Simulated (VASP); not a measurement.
# TaN (F-43m) in VASP: further runs

The runs below take TaN through single point, with r2SCAN.

Everything below comes from runs of VASP 6.6.1. Logs are shortened: lines on timing, memory, paths and dates and some standing lists are left out, and cuts for length are marked.

## (1) The cell of the first run

It takes space group F-43m (No. 216, cubic). The conventional cell has a = 4.701 Å, b = 4.701 Å, c = 4.701 Å, α = 90.00°, β = 90.00°, γ = 90.00°. Within 2.7 Å of Ta (site symmetry -43m) lie 4 N at 2.04 Å. Within 2.7 Å of N (site symmetry -43m) lie 4 Ta at 2.04 Å.

## (2) Single point, r2SCAN, collinear spin (12.99 Å³/atom)

Contents of POSCAR:

```
TaN
1.0
    0.0000000000      2.3506220380      2.3506220380
    2.3506220380      0.0000000000      2.3506220380
    2.3506220380      2.3506220380      0.0000000000
Ta N
1 1
Direct
    0.0000000000      0.0000000000      0.0000000000
    0.2500000000      0.2500000000      0.2500000000
```

Contents of INCAR.step1:

```
PREC = Accurate
ENCUT = 770
ISMEAR = 0
SIGMA = 0.05
LREAL = False
LASPH = True
NELM = 200
ISPIN = 2
MAGMOM = 0.05 0
LMAXMIX = 4
NBANDS = 20
GGA = PE
ALGO = Normal
EDIFF = 1E-5
LWAVE = True
LCHARG = False
GGA_COMPAT = False
```

Contents of INCAR.step2:

```
PREC = Accurate
ENCUT = 770
EDIFF = 1E-6
ISMEAR = 0
SIGMA = 0.05
LREAL = False
LASPH = True
NELM = 200
ALGO = Normal
ISIF = 2
LWAVE = False
LCHARG = True
ISPIN = 2
MAGMOM = 0.05 0
LORBIT = 11
LMAXMIX = 4
METAGGA = R2SCAN
LMIXTAU = True
LELF = True
LVHAR = True
NBANDS = 20
ISTART = 1
GGA_COMPAT = False
```

Contents of KPOINTS:

```
regular mesh
0
Gamma
  12 12 12
```

Potentials or basis: VASP PAW PBE potentials, release 64 (Ta_sv_GW, N).

Launch:

```bash
$ cat potpaw_PBE.64/Ta_sv_GW/POTCAR potpaw_PBE.64/N/POTCAR > POTCAR
$ cp INCAR.step1 INCAR
$ mpirun -np 1 vasp_std > vasp.out
$ cp INCAR.step2 INCAR
$ mpirun -np 1 vasp_std > vasp.out
```

OUTCAR:

```text
PREC = Accurate
   ENCUT = 770
   EDIFF = 1E-6
   ISMEAR = 0
   LREAL = False
   LASPH = True
   NELM = 200
   ISIF = 2
   ISPIN = 2
   LORBIT = 11
   METAGGA = R2SCAN
   ISTART = 1

 ion  position               nearest neighbor table
   1  0.000  0.000  0.000-   2 2.04   2 2.04   2 2.04   2 2.04
   2  0.250  0.250  0.250-   1 2.04   1 2.04   1 2.04   1 2.04

  LATTYP: Found a face centered cubic cell.
 ALAT       =     4.7012440760

  Lattice vectors:

 A1 = (   0.0000000000,   2.3506220380,   2.3506220380)
 A2 = (   2.3506220380,   0.0000000000,   2.3506220380)
 A3 = (   2.3506220380,   2.3506220380,   0.0000000000)

Analysis of symmetry for initial positions (statically):
=====================================================================
 Subroutine PRICEL returns:
 Original cell was already a primitive cell.

 Routine SETGRP: Setting up the symmetry group for a
 face centered cubic supercell.

 Subroutine GETGRP returns: Found 24 space group operations
 (whereof 24 operations were pure point group operations)
 out of a pool of 48 trial point group operations.

The static configuration has the point symmetry T_d .

Analysis of symmetry for dynamics (positions and initial velocities):
=====================================================================
 Subroutine PRICEL returns:
 Original cell was already a primitive cell.

 Routine SETGRP: Setting up the symmetry group for a
 face centered cubic supercell.

 Subroutine GETGRP returns: Found 24 space group operations
 (whereof 24 operations were pure point group operations)
 out of a pool of 48 trial point group operations.

The dynamic configuration has the point symmetry T_d .

Analysis of structural, dynamic, and magnetic symmetry:
=====================================================================
 Subroutine PRICEL returns:
 Original cell was already a primitive cell.

 Routine SETGRP: Setting up the symmetry group for a
 face centered cubic supercell.

 Subroutine GETGRP returns: Found 24 space group operations
 (whereof 24 operations were pure point group operations)
 out of a pool of 48 trial point group operations.

The overall configuration has the point symmetry T_d .

 Subroutine INISYM returns: Found 24 space group operations
 (whereof 24 operations are pure point group operations),
 and found     1 'primitive' translations

[... 112 lines left out ...]
   IMIX   =      4    mixing-type and parameters
     AMIX     =   0.40;   BMIX     =  1.00
     AMIX_MAG =   1.60;   BMIX_MAG =  1.00
  volume/ion in A,a.u.               =      12.99        87.65
  Fermi-wavevector in a.u.,A,eV,Ry     =   1.448681  2.737611 28.554242  2.098678
  Thomas-Fermi vector in A             =   2.566494
   LORBIT       =     11    0 simple, 1 ext, 2 COOP (PROOUT), +10 PAW based schemes
   METAGGA = R2SCAN    functional components
   LHFCALC =     F    Hartree Fock is set to
   AEXX    =    0.0000 exact exchange contribution
   IVDW    =     0    specifies the selected vdW correction
   LEPSILON=     F    determine dielectric tensor
   LRPA    =     F    only Hartree local field effects (RPA)
 spin polarized calculation
 Gauss-broadening in eV      SIGMA  =   0.05
  energy-cutoff  :      770.00
  volume of cell :       25.98
 maximum number of plane-waves:      1283
   NGX = 15   NGY = 15   NGZ = 15

 number of electron      18.0000000 magnetization      -0.0000004

 number of electron      18.0000000 magnetization       0.0000001

 Free energy of the ion-electron system (eV)
  ---------------------------------------------------
  ext. energy  EPLUGINS =         0.00000000
  ---------------------------------------------------
  free energy    TOTEN  =       -61.89675899 eV

  energy without entropy =      -61.89487253  energy(sigma->0) =      -61.89581576

 E-fermi :  10.7828     XC(G=0): -13.2497

 val. band max:       10.7820980472   @ k =  -0.2500   0.4167   0.1667
 cond. band min:      10.8160983677   @ k =  -0.3333   0.4167   0.1667
 fundamental gap:      0.0340003205
 Fermi energy:        10.7827548895

 spin component 1

 k-point     1 :       0.0000    0.0000    0.0000
  band No.  band energies     occupation
      1     -60.6354      1.00000
      2     -26.2679      1.00000
      3     -26.2679      1.00000
      4     -26.2679      1.00000
      5      -8.1806      1.00000
      6       3.0897      1.00000
[... 541 lines left out ...]
     19      31.9862      0.00000
     20      33.6088      0.00000

 [... further k-points ...]

 spin component 2

 k-point     1 :       0.0000    0.0000    0.0000
  band No.  band energies     occupation
      1     -60.6354      1.00000
      2     -26.2679      1.00000
      3     -26.2679      1.00000
      4     -26.2679      1.00000
      5      -8.1806      1.00000
      6       3.0897      1.00000
[... 541 lines left out ...]
     19      31.9862      0.00000
     20      33.6088      0.00000

 [... further k-points ...]
[... 5 lines left out ...]
  --------------------------------------------------------------------------------------
  -------------------------------------------------------------------------------------
  Total        0.9423374      0.9423374      0.9423374      0.0000000     -0.0000000      0.0000000
  in kB       58.1217407     58.1217407     58.1217407      0.0000000     -0.0000000      0.0000000
  external PRESSURE =      58.1217407 kB  Pullay stress =       0.0000000 kB

 VOLUME and BASIS-vectors are now :
 -----------------------------------------------------------------------------
  energy-cutoff  :      770.00
  volume of cell :       25.98
      direct lattice vectors                 reciprocal lattice vectors
     0.000000000  2.350622038  2.350622038    -0.212709654  0.212709654  0.212709654
     2.350622038  0.000000000  2.350622038     0.212709654 -0.212709654  0.212709654
     2.350622038  2.350622038  0.000000000     0.212709654  0.212709654 -0.212709654

 POSITION                                       TOTAL-FORCE (eV/Angst)
 -----------------------------------------------------------------------------------
      0.00000      0.00000      0.00000        -0.000000      0.000000      0.000000
      1.17531      1.17531      1.17531         0.000000     -0.000000     -0.000000
 -----------------------------------------------------------------------------------
    total drift:                               -0.000000     -0.000000     -0.000000

  FREE ENERGIE OF THE ION-ELECTRON SYSTEM (eV)
  ---------------------------------------------------
  free  energy   TOTEN  =       -61.8967589890 eV

  energy  without entropy=      -61.8948725334  energy(sigma->0) =      -61.89581576

 total charge

# of ion       s       p       d       f       tot
--------------------------------------------------
    1        2.703   6.062   2.332   0.116  11.213
    2        1.265   2.564   0.000   0.000   3.829
--------------------------------------------------
tot          3.968   8.626   2.332   0.116  15.042

 magnetization (x)

# of ion       s       p       d       f       tot
--------------------------------------------------
    1        0.000   0.000  -0.000  -0.000  -0.000
    2        0.000   0.000   0.000   0.000   0.000
--------------------------------------------------
tot          0.000   0.000  -0.000  -0.000   0.000
```

OUTCAR.step1:

```text
PREC = Accurate
   ENCUT = 770
   ISMEAR = 0
   LREAL = False
   LASPH = True
[... 1346 lines left out ...]
      0.00000      0.00000      0.00000         0.000000      0.000000     -0.000000
      1.17531      1.17531      1.17531        -0.000000     -0.000000      0.000000
 -----------------------------------------------------------------------------------
    total drift:                               -0.000000     -0.000000     -0.000000

  FREE ENERGIE OF THE ION-ELECTRON SYSTEM (eV)
  ---------------------------------------------------
  free  energy   TOTEN  =       -24.0011246463 eV

  energy  without entropy=      -23.9982666860  energy(sigma->0) =      -23.99969567
```

OSZICAR.step1:

```text
N       E                     dE             d eps       ncg     rms          rms(c)
DAV:   1     0.128509440744E+03    0.12851E+03   -0.12323E+04  5760   0.120E+03
DAV:   2    -0.229935004116E+02   -0.15150E+03   -0.14390E+03  7380   0.321E+02
DAV:   3    -0.286094890273E+02   -0.56160E+01   -0.55674E+01  7084   0.543E+01
DAV:   4    -0.286552147045E+02   -0.45726E-01   -0.45719E-01  6644   0.557E+00
DAV:   5    -0.286564780505E+02   -0.12633E-02   -0.12633E-02  7864   0.616E-01    0.548E+01
DAV:   6    -0.241788679653E+02    0.44776E+01   -0.95954E+00  7580   0.250E+01    0.730E+01
DAV:   7    -0.240960773389E+02    0.82791E-01   -0.61631E-01  6384   0.531E+00    0.371E+01
DAV:   8    -0.240074590343E+02    0.88618E-01   -0.16958E-01  7628   0.328E+00    0.147E+01
DAV:   9    -0.240005807251E+02    0.68783E-02   -0.24047E-02  6480   0.117E+00    0.595E+00
DAV:  10    -0.240011886975E+02   -0.60797E-03   -0.13237E-03  6740   0.354E-01    0.244E+00
DAV:  11    -0.240011559096E+02    0.32788E-04   -0.85203E-04  6008   0.221E-01    0.829E-01
DAV:  12    -0.240011260189E+02    0.29891E-04   -0.11019E-04  7356   0.954E-02    0.199E-01
DAV:  13    -0.240011246463E+02    0.13725E-05   -0.16940E-05  5148   0.264E-02
   1 F= -.24001125E+02 E0= -.23999696E+02  d E =-.285796E-02  mag=     0.0000
```

Wall time 5.7 min (1 thread of AMD EPYC 7R13 (Zen 3), shared host); peak memory 0.25 GiB.

What came out:

```yaml
Free_energy: -61.8968 eV
Pressure: 5.8 GPa
Band_gap_on_the_k_mesh: zero (filled and empty bands overlap)
Net_moment: 0.00 μB per cell
Valence_electrons_inside_the_program's_atomic_spheres: Ta 11.21; N 3.83
```

Caveat: the cell stands under pressure; the PAW data sets were made with another functional, which shifts forces and pressure a little; spin-orbit coupling is left out, which moves the levels of the heavy elements.

## (3) Single point, r2SCAN, collinear spin (13.25 Å³/atom)

This run uses another cell than the first one, of 13.25 Å³/atom.

Contents of POSCAR:

```
TaN
1.0
    0.0000000000      2.3665051011      2.3665051011
    2.3665051011      0.0000000000      2.3665051011
    2.3665051011      2.3665051011      0.0000000000
Ta N
1 1
Direct
    0.0000000000      0.0000000000      0.0000000000
    0.2500000000      0.2500000000      0.2500000000
```

Contents of INCAR.step1:

```
SYSTEM = TaN
ALGO = Normal
EDIFF = 1E-5
ENCUT = 770
GGA = PE
GGA_COMPAT = .FALSE.
ISMEAR = 0
ISPIN = 2
LASPH = .TRUE.
LCHARG = .FALSE.
LMAXMIX = 4
LREAL = .FALSE.
LWAVE = .TRUE.
MAGMOM = 0.05 0
NBANDS = 20
NELM = 200
PREC = Accurate
SIGMA = 0.05
```

Contents of INCAR.step2:

```
SYSTEM = TaN
ALGO = Normal
EDIFF = 1E-6
ENCUT = 770
GGA_COMPAT = .FALSE.
ISIF = 2
ISMEAR = 0
ISPIN = 2
ISTART = 1
LASPH = .TRUE.
LCHARG = .TRUE.
LELF = .TRUE.
LMAXMIX = 4
LMIXTAU = .TRUE.
LORBIT = 11
LREAL = .FALSE.
LVHAR = .TRUE.
LWAVE = .FALSE.
MAGMOM = 0.05 0
METAGGA = R2SCAN
NBANDS = 20
NELM = 200
PREC = Accurate
SIGMA = 0.05
```

Contents of KPOINTS:

```
k-points
0
G
  12 12 12
  0 0 0
```

Potentials or basis: VASP PAW PBE potentials, release 64 (Ta_sv_GW, N).

Launch:

```bash
$ cat potpaw_PBE.64/Ta_sv_GW/POTCAR potpaw_PBE.64/N/POTCAR > POTCAR
$ cp INCAR.step1 INCAR
$ mpirun -np 1 vasp_std > vasp.out
$ cp INCAR.step2 INCAR
$ mpirun -np 1 vasp_std > vasp.out
```

Run time: 3.7 min. Hardware: 1 thread of Intel Xeon 6975P-C (Granite Rapids), shared host; peak memory 0.28 GiB.

It converged, with:

```
Free energy                                           : -61.9069 eV
Pressure                                              : 0.2 GPa
Band gap on the k mesh                                : zero (filled and empty bands overlap)
Net moment                                            : 0.00 μB per cell
Valence electrons inside the program's atomic spheres : Ta 11.17; N 3.81
```

Levels at points of the mesh, in eV from the Fermi level:
Spin up:
| k point | band 7 | band 8 | band 9 | band 10 | band 11 | band 12 |
| --- | --- | --- | --- | --- | --- | --- |
| (0.00, 0.00, 0.00) | -7.55 | -7.55 | -1.26 | 0.49 | 0.49 | 5.89 |
| (0.50, 0.00, 0.00) | -6.84 | -6.84 | 0.26 | 1.17 | 1.17 | 4.10 |
| (0.50, 0.50, 0.00) | -5.29 | -5.29 | -2.71 | 1.11 | 2.31 | 3.12 |
Spin down:
| k point | band 6 | band 7 | band 8 | band 9 | band 10 | band 11 | band 12 | band 13 |
| --- | --- | --- | --- | --- | --- | --- | --- | --- |
| (0.00, 0.00, 0.00) | -7.55 | -7.55 | -7.55 | -1.26 | 0.49 | 0.49 | 5.89 | 5.89 |
| (0.50, 0.00, 0.00) | -7.53 | -6.84 | -6.84 | 0.26 | 1.17 | 1.17 | 4.10 | 4.10 |
| (0.50, 0.50, 0.00) | -8.89 | -5.29 | -5.29 | -2.71 | 1.11 | 2.31 | 3.12 | 3.12 |

Caveat: the PAW data sets were made with another functional, which shifts forces and pressure a little; spin-orbit coupling is left out, which moves the levels of the heavy elements.

[end of part 1 of 2]

The gap in the log of VASP goes by the Fermi energy; the results here count the filled bands.